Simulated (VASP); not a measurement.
Here is a VASP 6.6.1 calculation.

Contents of INCAR:

```
SYSTEM = Mg4H
PREC = Accurate
ENCUT = 520
EDIFF = 1E-6
ISMEAR = 0
SIGMA = 0.1
LREAL = .False.
LASPH = .True.
NELM = 100
ALGO = Normal
ISIF = 2
LWAVE = .False.
LCHARG = .False.
LDIPOL = .True.
IDIPOL = 3
DIPOL = 0.5 0.5 0.341
GGA = PS
IBRION = 2
NSW = 36
EDIFFG = -0.025
```

Contents of KPOINTS:

```
Automatic mesh
0
Gamma
  8 5 1
  0 0 0
```

Contents of POSCAR:

```
Mg4H
1.0
    3.1881999939      0.0000000000      0.0000000000
    0.0000000000      5.1084658709      0.0000000000
    0.0000000000      0.0000000000     19.1358427726
Mg H
4 1
Selective dynamics
Direct
    0.0000000000      0.7500000000      0.2090318178  F F F
    0.5000000000      0.2500000000      0.2571276385  F F F
    0.5000000000      0.7500000000      0.3576109084  F F F
    0.0000000000      0.2500000000      0.3990335238  F F F
    0.0000000000      0.3750000000      0.4833207514  F F T
```

Potentials or basis: VASP PAW PBE potentials, release 64 (Mg, H).

Run with:

```sh
$ cat potpaw_PBE.64/Mg/POTCAR potpaw_PBE.64/H/POTCAR > POTCAR
$ mpirun -np 1 vasp_std > vasp.out
```

Question: Estimate the band gap on the k mesh.

Answer: Zero (an odd number of electrons rules out a gap without spin polarisation).

Final structure:
```
Mg H
1.0
     3.18820    0.00000    0.00000
     0.00000    5.10847    0.00000
     0.00000    0.00000   19.13584
Mg H
4 1
Direct
  0.00000 0.75000 0.20903
  0.50000 0.25000 0.25713
  0.50000 0.75000 0.35761
  0.00000 0.25000 0.39903
  0.00000 0.37500 0.48332
```

Caveat: the relaxation stopped at its first step, so nothing moved.

Cost: the PBEsol relaxation behind this (5 atoms in its input) took 65 s of wall time on one MPI rank of Intel Xeon 6975P-C (Granite Rapids). The host was shared with other jobs.
